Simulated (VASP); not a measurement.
Here is a VASP 6.6.1 calculation.

INCAR

```
SYSTEM = Ag
PREC = Accurate
ENCUT = 500
EDIFF = 1E-6
ISMEAR = -1
SIGMA = 0.1
LREAL = .FALSE.
LASPH = .TRUE.
NELM = 120
ALGO = Normal
ISIF = 2
LWAVE = .FALSE.
LCHARG = .FALSE.
GGA = RP
NBANDS = 54
GGA_COMPAT = .FALSE.
```

Contents of KPOINTS:

```
regular mesh
0
G
  5 5 5
  0 0 0
```

Contents of POSCAR:

```
Ag
1.0
    5.3667396670      0.0000000000      0.0000000000
    0.0000000000      5.3667396670      0.0000000000
    0.0000000000      0.0000000000      5.3667396670
Ag
8
Direct
    0.0000000000      1.0000000000      1.0000000000
    0.5000000000      0.5000000000      0.5000000000
    0.2500000000      1.0000000000      0.5000000000
    0.7500000000      0.0000000000      0.5000000000
    0.5000000000      0.2500000000      0.0000000000
    0.5000000000      0.7500000000      0.0000000000
    1.0000000000      0.5000000000      0.2500000000
    1.0000000000      0.5000000000      0.7500000000
```

Potentials or basis: VASP PAW PBE potentials, release 64 (Ag).

Launch:

```console
$ cat potpaw_PBE.64/Ag/POTCAR > POTCAR
$ mpirun -np 1 vasp_std > vasp.out
```

(1) Predict the band gap on the k mesh.

(2) Predict the pressure.

## Answers

(1) zero (bands 44 and 45 overlap by 1.41 eV).

(2) -0.1 GPa.

Caveat: the PAW data sets were made with another functional, which shifts forces and pressure a little.

Time and hardware: the RPBE single point behind this (8 atoms in its input) needed 77 s on one MPI rank of Intel Xeon 8481C. The host was shared with other jobs, which can slow a run.
